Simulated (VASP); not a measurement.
Wanted: the native input for a VASP 6.6.1 run.

| Item | Value |
| --- | --- |
| Task | single point |
| Functional | PBE |
| Potentials or basis | VASP PAW PBE potentials, release 64 (Al, Mo_sv, W_sv) |
| Cutoff | 520 eV |
| k mesh | 12 × 12 × 12 |
| Occupations | gaussian, width 0.1 eV |
| Spin | no spin polarisation |
| Dipole correction | no |
| Further INCAR settings | ALGO = Fast; EDIFF = 1e-06; NBANDS = 38 |

The structure of AlMoW3 lies in POSCAR:

```
AlMoW3
1.0
    2.2841004181      1.3187259913      4.6361749399
   -2.2841004181      1.3187259913      4.6361749399
    0.0000000000     -2.6374519825      4.6361749399
Al Mo W
1 1 3
Direct
    0.0006009710      0.0006009710      0.0006009710
    0.4025969815      0.4025969815      0.4025969815
    0.2082609760      0.2082609760      0.2082609760
    0.5964174950      0.5964174950      0.5964174950
    0.7921235765      0.7921235765      0.7921235765
```

One way to write it, as run:

INCAR

```
SYSTEM = AlMoW3
  PREC = Accurate
  ENCUT = 520
  EDIFF = 1E-6
  ISMEAR = 0
  SIGMA = 0.1
  LREAL = .False.
  LASPH = .True.
  NELM = 80
  ALGO = Fast
  ISIF = 2
  LWAVE = .False.
  LCHARG = .True.
  GGA = PE
  LELF = .True.
  LVHAR = .True.
  NBANDS = 38
```

KPOINTS

```
Automatic mesh
0
Gamma
  12 12 12
  0 0 0
```

Potentials or basis: VASP PAW PBE potentials, release 64 (Al, Mo_sv, W_sv).

The run is started by

```sh
$ cat potpaw_PBE.64/Al/POTCAR potpaw_PBE.64/Mo_sv/POTCAR potpaw_PBE.64/W_sv/POTCAR > POTCAR
$ mpirun -np 1 vasp_std > vasp.out
```

It gave:

The pressure is -12.5 GPa. The largest force is 0.012 eV/Å and the band gap on the k mesh is zero (an odd number of electrons rules out a gap without spin polarisation).

Caveat: the cell stands under tension; spin-orbit coupling is left out, which moves the levels of the heavy elements.

Wall time 15 min on 1 thread of Intel Xeon 8481C, on a shared host, peak memory 0.64 GiB.
